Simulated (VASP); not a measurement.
# SnC2 (P4_2/mnm) in VASP: relaxation of cell and atoms with PBE

Aim: the relaxation of cell and atoms of SnC2 with PBE.

All numbers are computed with VASP 6.6.1; they aren't measurements. Logs are shortened: lines on timing, memory, paths and dates and some standing lists are left out, and cuts for length are marked.

### Step 1. The cell of the first run

It takes space group P4_2/mnm (No. 136, tetragonal). Conventional cell: a = 5.510 Å, b = 5.510 Å, c = 3.381 Å, α = 90.00°, β = 90.00°, γ = 90.00°. Within 3.0 Å of Sn (site symmetry mmm) lie 6 C at 2.31 to 2.32 Å. Within 3.0 Å of C (site symmetry m2m) lie 3 Sn at 2.31 to 2.32 Å.

The cell was generated, and may not be a known phase.

### Step 2. Relaxation of cell and atoms, PBE

INCAR

```
  ALGO = Normal
  EDIFF = 1E-7
  EDIFFG = -0.08
  ENCUT = 600
  GGA = PE
  GGA_COMPAT = False
  IBRION = 2
  ISIF = 3
  ISMEAR = 0
  LASPH = True
  LCHARG = False
  LREAL = False
  LWAVE = False
  NELM = 120
  NELMIN = 4
  NSW = 36
  PREC = Accurate
  SIGMA = 0.2
```

KPOINTS

```
k-points
0
Gamma
  3 3 5
```

POSCAR

```
SnC2
1.0
    5.5102897300      0.0000000000      0.0000000000
    0.0000000000      5.5102897300      0.0000000000
    0.0000000000      0.0000000000      3.3809190600
Sn C
2 4
Direct
    0.0000000000      0.0000000000      0.0000000000
    0.5000000000      0.5000000000      0.5000000000
    0.2960000000      0.2960000000      0.0000000000
    0.2040000000      0.7960000000      0.5000000000
    0.7040000000      0.7040000000      0.0000000000
    0.7960000000      0.2040000000      0.5000000000
```

Potentials or basis: VASP PAW PBE potentials, release 64 (Sn_d, C).

Run with:

```
> cat potpaw_PBE.64/Sn_d/POTCAR potpaw_PBE.64/C/POTCAR > POTCAR
> mpirun -np 1 vasp_std > vasp.out
```

OUTCAR:

```text
EDIFF = 1E-7
   EDIFFG = -0.08
   ENCUT = 600
   GGA = PE
   IBRION = 2
   ISIF = 3
   ISMEAR = 0
   LASPH = True
   LREAL = False
   NELM = 120
   NELMIN = 4
   NSW = 36
   PREC = Accurate

 ion  position               nearest neighbor table
   1  0.000  0.000  0.000-   3 2.31   5 2.31   4 2.32   6 2.32   4 2.32   6 2.32
   2  0.500  0.500  0.500-   4 2.31   6 2.31   5 2.32   3 2.32   3 2.32   5 2.32
   3  0.296  0.296  0.000-   1 2.31   2 2.32   2 2.32
   4  0.204  0.796  0.500-   2 2.31   1 2.32   1 2.32
   5  0.704  0.704  0.000-   1 2.31   2 2.32   2 2.32
   6  0.796  0.204  0.500-   2 2.31   1 2.32   1 2.32

  LATTYP: Found a simple tetragonal cell.
 ALAT       =     5.5102897300
 C/A-ratio  =     0.6135646628

  Lattice vectors:

 A1 = (   5.5102897300,   0.0000000000,   0.0000000000)
 A2 = (   0.0000000000,   5.5102897300,   0.0000000000)
 A3 = (   0.0000000000,   0.0000000000,   3.3809190600)

Analysis of symmetry for initial positions (statically):
=====================================================================
 Subroutine PRICEL returns:
 Original cell was already a primitive cell.

 Routine SETGRP: Setting up the symmetry group for a
 simple tetragonal supercell.

 Subroutine GETGRP returns: Found 16 space group operations
 (whereof  8 operations were pure point group operations)
 out of a pool of 16 trial point group operations.

The static configuration has the point symmetry D_2h.
 The point group associated with its full space group is D_4h.

Analysis of symmetry for dynamics (positions and initial velocities):
=====================================================================
 Subroutine PRICEL returns:
 Original cell was already a primitive cell.

 Routine SETGRP: Setting up the symmetry group for a
 simple tetragonal supercell.

 Subroutine GETGRP returns: Found 16 space group operations
 (whereof  8 operations were pure point group operations)
 out of a pool of 16 trial point group operations.

The dynamic configuration has the point symmetry D_2h.
 The point group associated with its full space group is D_4h.

 Subroutine INISYM returns: Found 16 space group operations
 (whereof  8 operations are pure point group operations),
 and found     1 'primitive' translations

----------------------------------------------------------------------------------------

                                     Primitive cell

  volume of cell :     102.6558

  direct lattice vectors                    reciprocal lattice vectors
     5.510289730  0.000000000  0.000000000     0.181478661  0.000000000  0.000000000
     0.000000000  5.510289730  0.000000000     0.000000000  0.181478661  0.000000000
     0.000000000  0.000000000  3.380919060     0.000000000  0.000000000  0.295777563

  length of vectors
[... 63 lines left out ...]
   NGXF,Y,Z  is equivalent  to a cutoff of  28.96, 28.96, 27.54 a.u.
 SYSTEM =  unknown system
   PREC   = accura    normal or accurate (medium, high low for compatibility)
   ISTART =      0    job   : 0-new  1-cont  2-samecut
   ICHARG =      2    charge: 1-file 2-atom 10-const
   ISPIN  =      1    spin polarized calculation?
   LNONCOLLINEAR =      F non collinear calculations
   LSORBIT =      F    spin-orbit coupling
   LASPH  =      T    aspherical Exc in radial PAW
   ENCUT  =  600.0 eV  44.10 Ry    6.64 a.u.  11.01 11.01  6.75*2*pi/ulx,y,z
   NELM   =    120;   NELMIN=  4; NELMDL= -5     # of ELM steps
   EDIFF  = 0.1E-06   stopping-criterion for ELM
   LREAL  =      F    real-space projection
   EDIFFG = -.8E-01   stopping-criterion for IOM
   NSW    =     36    number of steps for IOM
   IBRION =      2    ionic relax: 0-MD 1-quasi-New 2-CG
   NFREE  =      1    steps in history (QN), initial steepest desc. (CG)
   ISIF   =      3    stress and relaxation
   ISYM   =      2    0-nonsym 1-usesym 2-fastsym
   POTIM  = 0.5000    time-step for ionic-motion
   TEBEG  =    0.0;   TEEND  =   0.0 temperature during run
   PSTRESS=    0.0 pullay stress
   NELECT =      44.0000    total number of electrons
   NUPDOWN=      -1.0000    fix difference up-down
   EMIN   =  10.00;   EMAX   =-10.00  energy-range for DOS
   EFERMI =   0.00;   METHOD = LEGACY
   ISMEAR =     0;   SIGMA  =   0.20  broadening in eV -4-tet -1-fermi 0-gaus
   EFERMI_NEDOS =   21; number of points for ismear=-14 and -15
   IALGO  =     38    algorithm
   IMIX   =      4    mixing-type and parameters
     AMIX     =   0.40;   BMIX     =  1.00
     AMIX_MAG =   1.60;   BMIX_MAG =  1.00
  volume/ion in A,a.u.               =      17.11       115.46
  Fermi-wavevector in a.u.,A,eV,Ry     =   1.234330  2.332545 20.729425  1.523570
  Thomas-Fermi vector in A             =   2.369024
   LORBIT       =      0    0 simple, 1 ext, 2 COOP (PROOUT), +10 PAW based schemes
   GGA     = PE    functional components
   LHFCALC =     F    Hartree Fock is set to
   AEXX    =    0.0000 exact exchange contribution
   IVDW    =     0    specifies the selected vdW correction
   LEPSILON=     F    determine dielectric tensor
   LRPA    =     F    only Hartree local field effects (RPA)
 conjugate gradient relaxation of ions
 non-spin polarized calculation
 Gauss-broadening in eV      SIGMA  =   0.20
  energy-cutoff  :      600.00
  volume of cell :      102.66
 maximum number of plane-waves:      3444
 NGX is ok and might be reduce to    48
   NGX = 23   NGY = 23   NGZ = 13

--------------------------------------- Ionic step        1  -------------------------------------------

 number of electron      44.0000004 magnetization

 Free energy of the ion-electron system (eV)
  ---------------------------------------------------
  ext. energy  EPLUGINS =         0.00000000
  ---------------------------------------------------
  free energy    TOTEN  =       -27.78329607 eV

  energy without entropy =      -27.68878363  energy(sigma->0) =      -27.73603985

 E-fermi :   4.3682     XC(G=0):  -9.8658

 val. band max:        4.3230134047   @ k =   0.3333   0.0000   0.4000
 cond. band min:       4.4669670119   @ k =   0.3333   0.0000   0.2000
 fundamental gap:      0.1439536072
 Fermi energy:         4.3681638531

 k-point     1 :       0.0000    0.0000    0.0000
  band No.  band energies     occupation
      1     -16.5130      2.00000
      2     -16.4769      2.00000
      3     -16.3574      2.00000
      4     -16.3574      2.00000
      5     -16.3519      2.00000
      6     -16.3079      2.00000
[... 489 lines left out ...]
--------------------------------------- Ionic step        7  -------------------------------------------

 number of electron      44.0000007 magnetization

 Free energy of the ion-electron system (eV)
  ---------------------------------------------------
  ext. energy  EPLUGINS =         0.00000000
  ---------------------------------------------------
  free energy    TOTEN  =       -28.29089256 eV

  energy without entropy =      -28.20047692  energy(sigma->0) =      -28.24568474

 E-fermi :   5.3326     XC(G=0): -10.3171

 val. band max:        5.3264864263   @ k =   0.3333   0.0000   0.0000
 cond. band min:       5.3712227470   @ k =   0.0000   0.0000   0.4000
 fundamental gap:      0.0447363207
 Fermi energy:         5.3325676515

 k-point     1 :       0.0000    0.0000    0.0000
  band No.  band energies     occupation
      1     -15.5835      2.00000
      2     -15.4972      2.00000
      3     -15.4366      2.00000
      4     -15.4366      2.00000
      5     -15.4067      2.00000
      6     -15.3635      2.00000
[... 283 lines left out ...]
  FREE ENERGIE OF THE ION-ELECTRON SYSTEM (eV)
  ---------------------------------------------------
  free  energy   TOTEN  =       -28.2908925563 eV

  energy  without entropy=      -28.2004769232  energy(sigma->0) =      -28.24568474

 reached required accuracy - stopping structural energy minimisation
```

OSZICAR:

```text
N       E                     dE             d eps       ncg     rms          rms(c)
DAV:   1     0.427975778012E+03    0.42798E+03   -0.23168E+04   472   0.240E+03
DAV:   2     0.291143070552E+02   -0.39886E+03   -0.39385E+03   492   0.564E+02
DAV:   3    -0.245045424711E+02   -0.53619E+02   -0.52237E+02   564   0.184E+02
[... 69 lines left out ...]
DAV:   4    -0.282908926319E+02    0.60035E-04   -0.29279E-04   642   0.163E-01    0.210E-02
DAV:   5    -0.282908922796E+02    0.35234E-06   -0.27073E-05   584   0.569E-02    0.499E-03
DAV:   6    -0.282908927665E+02   -0.48695E-06   -0.20528E-06   580   0.128E-02    0.160E-03
DAV:   7    -0.282908925564E+02    0.21011E-06   -0.81205E-08   248   0.357E-03    0.465E-04
DAV:   8    -0.282908925563E+02    0.14552E-09   -0.61403E-08   234   0.199E-03
   7 F= -.28290893E+02 E0= -.28245685E+02  d E =-.310140E-01
```

CONTCAR:

```text
SnC2
   1.00000000000000
     5.1277588454965768    0.0000000000000000    0.0000000000000000
     0.0000000000000000    5.1277588454965768    0.0000000000000000
     0.0000000000000000    0.0000000000000000    3.5568802893023190
  Sn              C
     2     4
Direct
     0.0000000000000000    0.0000000000000000    0.0000000000000000
     0.5000000000000000    0.5000000000000000    0.5000000000000000
     0.3075785895072758    0.3075785895072758    0.0000000000000000
     0.1924214104927242    0.8075785895072759    0.5000000000000000
     0.6924214104927241    0.6924214104927241    0.0000000000000000
     0.8075785895072759    0.1924214104927242    0.5000000000000000

  0.00000000E+00  0.00000000E+00  0.00000000E+00
  0.00000000E+00  0.00000000E+00  0.00000000E+00
  0.00000000E+00  0.00000000E+00  0.00000000E+00
  0.00000000E+00  0.00000000E+00  0.00000000E+00
  0.00000000E+00  0.00000000E+00  0.00000000E+00
  0.00000000E+00  0.00000000E+00  0.00000000E+00
```

Wall time 93 s (1 thread of Intel Xeon 6975P-C (Granite Rapids), shared host); peak memory 0.25 GiB.

Results:

```
Free energy                           : -28.2909 eV
Relaxed volume                        : 15.59 Å³/atom
Relaxed cell                          : a = 5.128 Å, b = 5.128 Å, c = 3.557 Å, α = 90.00°, β = 90.00°, γ = 90.00°
Space group after relaxing (to 0.1 Å) : P4_2/mnm (No. 136)
Energy gained by relaxing             : 84.6 meV/atom
Ionic steps                           : 7
Pressure after relaxing               : 0.1 GPa
Largest force after relaxing          : 0.015 eV/Å
Band gap on the k mesh                : zero (bands 22 and 23 overlap by 1.64 eV)
```

Forces on the atoms (eV/Å):
```
Sn   0.000  0.000  0.000
Sn   0.000  0.000  0.000
C    0.010  0.010  0.000
C   -0.010  0.010  0.000
C   -0.010 -0.010  0.000
C    0.010 -0.010  0.000
```

The path:
| step | energy change (eV) | largest force (eV/Å) | pressure (GPa) | volume (Å³) |
| --- | --- | --- | --- | --- |
| 1 | 0.0000 | 0.3045 | -6.54 | 102.66 |
| 2 | -0.3909 | 0.2963 | 1.90 | 92.52 |
| 3 | -0.3917 | 0.3006 | 2.38 | 92.10 |
| 4 | -0.4687 | 0.3434 | 0.30 | 93.51 |
| 5 | -0.4766 | 0.3634 | -0.65 | 94.20 |
| 6 | -0.5022 | 0.1586 | -0.26 | 93.80 |
| 7 | -0.5076 | 0.0146 | 0.05 | 93.52 |

Final structure:
```cif
data_structure
_symmetry_space_group_name_H-M 'P 1'
_symmetry_Int_Tables_number 1
_cell_length_a 5.1278
_cell_length_b 5.1278
_cell_length_c 3.5569
_cell_angle_alpha 90.000
_cell_angle_beta 90.000
_cell_angle_gamma 90.000
_cell_volume 93.52
loop_
_atom_site_label
_atom_site_type_symbol
_atom_site_fract_x
_atom_site_fract_y
_atom_site_fract_z
_atom_site_occupancy
Sn1 Sn 0.00000 0.00000 0.00000 1
Sn2 Sn 0.50000 0.50000 0.50000 1
C1 C 0.30758 0.30758 0.00000 1
C2 C 0.19242 0.80758 0.50000 1
C3 C 0.69242 0.69242 0.00000 1
C4 C 0.80758 0.19242 0.50000 1
```

Caveat: the k points lie up to 0.41 Å⁻¹ apart in the final cell, too coarse for converged energies and pressures of a metal; the highest band is partly filled, so the run has too few bands; spin-orbit coupling is left out, which moves the levels of the heavy elements.

The gap in the log of VASP goes by the Fermi energy; the results here count the filled bands.